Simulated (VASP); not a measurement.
A run of VASP 6.6.1 is set up as follows.

INCAR

```
SYSTEM = ZnS
PREC = Accurate
ENCUT = 500
EDIFF = 1E-6
ISMEAR = 0
SIGMA = 0.02
LREAL = .FALSE.
LASPH = .TRUE.
NELM = 120
ALGO = Normal
ISIF = 2
LWAVE = .FALSE.
LCHARG = .TRUE.
GGA = PE
IVDW = 12
LELF = .TRUE.
LVHAR = .TRUE.
NBANDS = 16
GGA_COMPAT = .FALSE.
```

The input KPOINTS:

```
Automatic mesh
0
G
  10 10 10
  0 0 0
```

The input POSCAR:

```
ZnS
1.0
    0.0000000000      2.6878620939      2.6878620939
    2.6878620939      0.0000000000      2.6878620939
    2.6878620939      2.6878620939      0.0000000000
Zn S
1 1
Direct
    0.0000000000      0.0000000000      0.0000000000
    0.7500000000      0.7500000000      0.7500000000
```

Potentials or basis: VASP PAW PBE potentials, release 64 (Zn, S).

Command:

```sh
$ cat potpaw_PBE.64/Zn/POTCAR potpaw_PBE.64/S/POTCAR > POTCAR
$ mpirun -np 1 vasp_std > vasp.out
```

Task: Estimate the dispersion energy per atom.

Result: -0.314 eV.

Task: What does it give for the pressure?

Result: 0.2 GPa.

Task: Estimate the band gap on the k mesh.

Result: 2.18 eV.

Cost: the PBE+D3(BJ) single point behind this (2 atoms in its input) needed 22 s of wall time on one MPI rank of Intel Xeon (Emerald Rapids). The host was shared, so the time is rough.
